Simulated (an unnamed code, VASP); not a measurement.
# Sb: VASP beside the unnamed code

```
Sb
1.0
    -1.54485    1.49525    2.48000
     1.49525   -1.54485    2.48000
     1.51475    1.51475   -2.51010
Sb
1
Direct
  0.00000 0.00000 0.00000
```

Change from the starting cell: equal xy, yz and zx shear strains of -2 %, PAW files.

Alike in both runs: task electric field gradients; functional PBEsol; k mesh 19 × 19 × 19; occupations fermi-dirac, width 0.05 eV; no spin polarisation.

|  | VASP | unnamed code |
| --- | --- | --- |
| version | VASP 6.6.1 | unnamed code |
| potentials or method | VASP PAW PBE potentials, release 64 (Sb) | PAW with the unnamed code's default frozen-core files, scalar-relativistic |
| plane-wave cutoff (eV) | 400 | 420 |
| valence electrons in the cell | 5 | 15 |

```csv
,VASP,unnamed code,unnamed code less VASP
pressure (GPa),15.4,15.2,-0.21
"traceless stress, the component that is largest in VASP (GPa)",-0.95,-0.84,+0.112
size of Vzz on the site where it differs most (V/Å²),33.5,33.1,-0.42
```

VASP's potentials were made for PBE, not for PBEsol. VASP's potentials hold 5 valence electrons a cell and the unnamed code's 15, so a difference there can come from the potentials and not from the codes.

Spin-orbit coupling is off throughout.

Time and hardware:

- unnamed code: 38 s of wall time on 1 thread of an Arm Neoverse V2, started by `dft run input.yaml --threads 1 --pin off --max-ram 3072MiB --backend cpu --events-out ev --progress --plain --runs-dir out`.

Each time is that of a single run on a host shared with other jobs, which can slow it. A time includes anything else that the run computed. The unnamed code was a development build. These times show the scale of the cost.
